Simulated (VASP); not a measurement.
# Ta3N (P3m1) in VASP: a series of runs, part 2 of 2

VASP 6.6.1.

## Step 3: Single point, PBE (atom 2 (Ta) moved +0.360 Å along Cartesian [0 0 1])

File INCAR:

```
PREC = Accurate ; ENCUT = 520
EDIFF = 1E-6 ; ISMEAR = 0
SIGMA = 0.15 ; LREAL = False
LASPH = True ; NELM = 80
ALGO = Normal ; ISIF = 2
LWAVE = False ; LCHARG = True
GGA = PE ; LELF = True
LVHAR = True ; NBANDS = 27
```

File KPOINTS:

```
Automatic mesh
0
Gamma
  18 18 6
```

File POSCAR:

```
Ta3N
1.0
    3.0217748255      0.0000000000      0.0000000000
   -1.5108874128      2.6169337634      0.0000000000
    0.0000000000      0.0000000000      7.5575881873
Ta N
3 1
Direct
    0.0000000000      0.0000000000      0.5000000000
    0.3333333333      0.6666666667      0.2212292987
    0.6666666667      0.3333333333      0.8264049453
    0.0000000000      0.0000000000      0.0000000000
```

Potentials or basis: VASP PAW PBE potentials, release 64 (Ta_pv, N).

Started as:

```console
$ cat potpaw_PBE.64/Ta_pv/POTCAR potpaw_PBE.64/N/POTCAR > POTCAR
$ mpirun -np 1 vasp_std > vasp.out
```

OUTCAR:

```text
PREC = Accurate
   ENCUT = 520
   EDIFF = 1E-6
   ISMEAR = 0
   LREAL = False
   LASPH = True
   NELM = 80
   ISIF = 2
   GGA = PE

 ion  position               nearest neighbor table
   1  0.000  0.000  0.500-   2 2.74   2 2.74   2 2.74   3 3.02   3 3.02   3 3.02
   2  0.333  0.667  0.221-   4 2.42   4 2.42   4 2.42   1 2.74   1 2.74   1 2.74   3 3.46   3 3.46
                             3 3.46
   3  0.667  0.333  0.826-   4 2.18   4 2.18   4 2.18   1 3.02   1 3.02   1 3.02   2 3.46   2 3.46
                             2 3.46
   4  0.000  0.000  0.000-   3 2.18   3 2.18   3 2.18   2 2.42   2 2.42   2 2.42

  LATTYP: Found a hexagonal cell.
 ALAT       =     3.0217748255
 C/A-ratio  =     2.5010428055

  Lattice vectors:

 A1 = (   3.0217748255,   0.0000000000,   0.0000000000)
 A2 = (  -1.5108874128,   2.6169337634,   0.0000000000)
 A3 = (   0.0000000000,   0.0000000000,   7.5575881873)

Analysis of symmetry for initial positions (statically):
=====================================================================
 Subroutine PRICEL returns:
 Original cell was already a primitive cell.

 Routine SETGRP: Setting up the symmetry group for a
 hexagonal supercell.

 Subroutine GETGRP returns: Found  6 space group operations
 (whereof  6 operations were pure point group operations)
 out of a pool of 24 trial point group operations.

The static configuration has the point symmetry C_3v.

Analysis of symmetry for dynamics (positions and initial velocities):
=====================================================================
 Subroutine PRICEL returns:
 Original cell was already a primitive cell.

 Routine SETGRP: Setting up the symmetry group for a
 hexagonal supercell.

 Subroutine GETGRP returns: Found  6 space group operations
 (whereof  6 operations were pure point group operations)
 out of a pool of 24 trial point group operations.

The dynamic configuration has the point symmetry C_3v.
[... 120 lines left out ...]
   IALGO  =     38    algorithm
   IMIX   =      4    mixing-type and parameters
     AMIX     =   0.40;   BMIX     =  1.00
     AMIX_MAG =   1.60;   BMIX_MAG =  1.00
  volume/ion in A,a.u.               =      14.94       100.83
  Fermi-wavevector in a.u.,A,eV,Ry     =   1.407743  2.660248 26.963211  1.981740
  Thomas-Fermi vector in A             =   2.529971
   LORBIT       =      0    0 simple, 1 ext, 2 COOP (PROOUT), +10 PAW based schemes
   GGA     = PE    functional components
   LHFCALC =     F    Hartree Fock is set to
   AEXX    =    0.0000 exact exchange contribution
   IVDW    =     0    specifies the selected vdW correction
   LEPSILON=     F    determine dielectric tensor
   LRPA    =     F    only Hartree local field effects (RPA)
 non-spin polarized calculation
 Gauss-broadening in eV      SIGMA  =   0.15
  energy-cutoff  :      520.00
  volume of cell :       59.76
 maximum number of plane-waves:      1636
 NGX is ok and might be reduce to    24

 number of electron      37.9999998 magnetization

 Free energy of the ion-electron system (eV)
  ---------------------------------------------------
  ext. energy  EPLUGINS =         0.00000000
  ---------------------------------------------------
  free energy    TOTEN  =       -44.69369720 eV

  energy without entropy =      -44.64900602  energy(sigma->0) =      -44.67135161

 E-fermi :   6.5124     XC(G=0): -12.6877

 val. band max:        6.5082315619   @ k =   0.2222   0.2222   0.0000
 cond. band min:       6.5132719117   @ k =  -0.1667   0.3889   0.1667
 fundamental gap:      0.0050403498
 Fermi energy:         6.5124498004

 k-point     1 :       0.0000    0.0000    0.0000
  band No.  band energies     occupation
      1     -28.5738      2.00000
      2     -28.2760      2.00000
      3     -27.8686      2.00000
      4     -27.8686      2.00000
      5     -27.8161      2.00000
      6     -27.8161      2.00000
[... 709 lines left out ...]
     26      11.3698      0.00000
     27      11.9002      0.00000

 [... further k-points ...]

------------------------ aborting loop because EDIFF is reached ----------------------------------------

  FORCE on cell =-STRESS in cart. coord.  units (eV):
  Direction    XX          YY          ZZ          XY          YZ          ZX
  --------------------------------------------------------------------------------------
  -------------------------------------------------------------------------------------
  Total        1.2504852      1.2504852      0.2807821     -0.0000000      0.0000000      0.0000000
  in kB       33.5236336     33.5236336      7.5273472     -0.0000000      0.0000000      0.0000000
  external PRESSURE =      24.8582048 kB  Pullay stress =       0.0000000 kB

 VOLUME and BASIS-vectors are now :
 -----------------------------------------------------------------------------
  energy-cutoff  :      520.00
  volume of cell :       59.76
      direct lattice vectors                 reciprocal lattice vectors
     3.021774826  0.000000000  0.000000000     0.330931343  0.191063300  0.000000000
    -1.510887413  2.616933763  0.000000000     0.000000000  0.382126599  0.000000000
     0.000000000  0.000000000  7.557588187     0.000000000  0.000000000  0.132317345

 POSITION                                       TOTAL-FORCE (eV/Angst)
 -----------------------------------------------------------------------------------
      0.00000      0.00000      3.77879        -0.000000     -0.000000      2.571981
     -0.00000      1.74462      1.67196         0.000000     -0.000000     -4.661501
      1.51089      0.87231      6.24563        -0.000000      0.000000      0.800818
      0.00000      0.00000      0.00000        -0.000000     -0.000000      1.288703
 -----------------------------------------------------------------------------------
    total drift:                               -0.000000      0.000000     -0.000264

  FREE ENERGIE OF THE ION-ELECTRON SYSTEM (eV)
  ---------------------------------------------------
  free  energy   TOTEN  =       -44.6936972024 eV

  energy  without entropy=      -44.6490060230  energy(sigma->0) =      -44.67135161
```

OSZICAR:

```text
N       E                     dE             d eps       ncg     rms          rms(c)
DAV:   1     0.338380303998E+03    0.33838E+03   -0.21179E+04 10908   0.147E+03
DAV:   2    -0.326342268311E+02   -0.37101E+03   -0.36247E+03 12366   0.428E+02
DAV:   3    -0.483222433537E+02   -0.15688E+02   -0.15351E+02 13967   0.808E+01
DAV:   4    -0.485711040592E+02   -0.24886E+00   -0.24718E+00 13634   0.988E+00
DAV:   5    -0.485742393596E+02   -0.31353E-02   -0.31313E-02 14039   0.101E+00    0.275E+01
DAV:   6    -0.453155545623E+02    0.32587E+01   -0.18886E+01 14149   0.284E+01    0.130E+01
DAV:   7    -0.448960563308E+02    0.41950E+00   -0.43139E+00 14250   0.119E+01    0.667E+00
DAV:   8    -0.448230828497E+02    0.72973E-01   -0.25485E+00 14325   0.122E+01    0.193E+00
DAV:   9    -0.446936286826E+02    0.12945E+00   -0.67815E-01 14153   0.409E+00    0.484E-01
DAV:  10    -0.446948805102E+02   -0.12518E-02   -0.41787E-02 14134   0.123E+00    0.312E-01
DAV:  11    -0.446939521386E+02    0.92837E-03   -0.10161E-02 14599   0.701E-01    0.198E-01
DAV:  12    -0.446937140808E+02    0.23806E-03   -0.26105E-03 15008   0.305E-01    0.605E-02
DAV:  13    -0.446936982492E+02    0.15832E-04   -0.27969E-04 14651   0.106E-01    0.253E-02
DAV:  14    -0.446936976382E+02    0.61100E-06   -0.28214E-05 13929   0.368E-02    0.764E-03
DAV:  15    -0.446936972024E+02    0.43583E-06   -0.52002E-06 12241   0.150E-02
   1 F= -.44693697E+02 E0= -.44671352E+02  d E =-.446912E-01
```

stdout:

```text
POSCAR found type information on POSCAR TaN
 POSCAR found :  2 types and       4 ions
 scaLAPACK will be used
 LDA part: xc-table for (Slater+PW92), standard interpolation
 POSCAR, INCAR and KPOINTS ok, starting setup
 FFT: planning ... GRIDC
 FFT: planning ... GRID_SOFT
 FFT: planning ... GRID
 WAVECAR not read
 entering main loop
```

Wall time 2.1 min (1 thread of Intel Xeon 6975P-C (Granite Rapids), shared host); peak memory 0.37 GiB.

Results:

```yaml
Free_energy: -44.6937 eV
Pressure: 2.5 GPa
Largest_force: 4.662 eV/Å
Band_gap_on_the_k_mesh: zero (bands 19 and 20 overlap by 0.59 eV)
```

Forces on the atoms (eV/Å):
```
Ta   0.000  0.000  2.572
Ta   0.000  0.000 -4.662
Ta   0.000  0.000  0.801
N    0.000  0.000  1.289
```

Levels at points of the mesh, in eV from the Fermi level:
```tsv
k point	band 15	band 16	band 17	band 18	band 19	band 20	band 21	band 22	band 23	band 24
(0.00, 0.00, 0.00)	-3.78	-1.14	-0.47	-0.47	-0.10	-0.10	0.56	0.98	1.61	1.61
(0.50, 0.00, 0.00)	-4.09	-3.27	-1.15	-0.37	0.01	0.07	1.24	3.75	3.80	4.69
(0.00, 0.00, 0.50)	-3.80	-1.77	-0.20	-0.20	0.05	0.05	0.31	1.10	1.10	1.29
(0.50, 0.00, 0.50)	-3.62	-3.10	-1.41	-1.31	0.33	0.50	1.11	2.54	4.10	4.95
```

Caveat: the cell differs from its parent crystal (atom 2 (Ta) moved +0.360 Å along Cartesian [0 0 1]); spin-orbit coupling is left out, which moves the levels of the heavy elements; forces of over 1 eV/Å act on the atoms, so gaps and moduli don't describe the material at rest.

## Step 4: Single point, PBE (atom 2 (Ta) moved -0.270 Å along Cartesian [0 0 1])

File INCAR:

```
SYSTEM = Ta3N
PREC = Accurate
ENCUT = 520
EDIFF = 1E-6
ISMEAR = 0
SIGMA = 0.15
LREAL = .False.
LASPH = .True.
NELM = 100
ALGO = Normal
ISIF = 2
LWAVE = .False.
LCHARG = .False.
GGA = PE
NBANDS = 27
```

File KPOINTS:

```
regular mesh
0
Gamma
  18 18 6
  0 0 0
```

POSCAR: that of step 3 with these lines changed.

```diff
@@ -9,3 +9,3 @@
     0.0000000000      0.0000000000      0.5000000000
-    0.3333333333      0.6666666667      0.2212292987
+    0.3333333333      0.6666666667      0.1378693717
     0.6666666667      0.3333333333      0.8264049453
```

Started as:

```console
$ cat potpaw_PBE.64/Ta_pv/POTCAR potpaw_PBE.64/N/POTCAR > POTCAR
$ mpirun -np 1 vasp_std > vasp.out
```

Wall time 2.2 min (1 thread of Intel Xeon 6975P-C (Granite Rapids), shared host); peak memory 0.37 GiB.

It converged, with:

| Property | Result |
| --- | --- |
| Free energy | -45.0384 eV |
| Pressure | 10.4 GPa |
| Largest force | 4.445 eV/Å |
| Band gap on the k mesh | zero (bands 19 and 20 overlap by 1.00 eV) |

Forces on the atoms (eV/Å):
```
Ta   0.000  0.000 -1.174
Ta   0.000  0.000  4.445
Ta   0.000  0.000 -1.017
N    0.000  0.000 -2.254
```

Stress tensor (GPa, compression positive):
```
13.13  0.00  0.00
 0.00 13.13  0.00
 0.00  0.00  4.84
```

Levels at points of the mesh, in eV from the Fermi level:
| k point | band 16 | band 17 | band 18 | band 19 | band 20 | band 21 | band 22 | band 23 |
| --- | --- | --- | --- | --- | --- | --- | --- | --- |
| (0.00, 0.00, 0.00) | -1.90 | -0.76 | -0.76 | -0.50 | 0.48 | 0.48 | 1.64 | 1.95 |
| (0.50, 0.00, 0.00) | -2.86 | -1.17 | -0.78 | 0.67 | 1.13 | 1.25 | 3.06 | 3.54 |
| (0.00, 0.00, 0.50) | -1.86 | -0.79 | -0.66 | -0.66 | 0.71 | 0.71 | 1.51 | 1.51 |
| (0.50, 0.00, 0.50) | -2.75 | -1.23 | -0.87 | 0.13 | 1.38 | 1.38 | 2.99 | 3.53 |

Caveat: the cell differs from its parent crystal (atom 2 (Ta) moved -0.270 Å along Cartesian [0 0 1]); the stress differs along the axes, from 5 to 13 GPa; spin-orbit coupling is left out, which moves the levels of the heavy elements; forces of over 1 eV/Å act on the atoms, so gaps and moduli don't describe the material at rest.

## Step 5: Overview

| cell | gap on the mesh (eV) | pressure (GPa) | largest force (eV/Å) |
| --- | --- | --- | --- |
| as given, atomic positions A | none | 23.1 | 8.04 |
| as given, atomic positions B | none | 2.5 | 4.66 |
| as given, atomic positions C | none | 10.4 | 4.44 |

Alike in all rows: task single point; level PBE; potentials or basis VASP PAW PBE potentials, release 64 (Ta_pv, N); no spin polarisation; k mesh 18 × 18 × 6; cutoff (eV) 520; smearing gaussian 0.15 eV.

Caveats: spin-orbit coupling is left out, which moves the levels of the heavy elements; forces of over 1 eV/Å act on the atoms, so gaps and moduli don't describe the material at rest; the stress differs along the axes, from 14 to 28 GPa (at least some runs); the stress differs along the axes, from 5 to 13 GPa (at least some runs).

Total energies depend on the potentials used, so only differences within one code and one set of settings carry meaning.
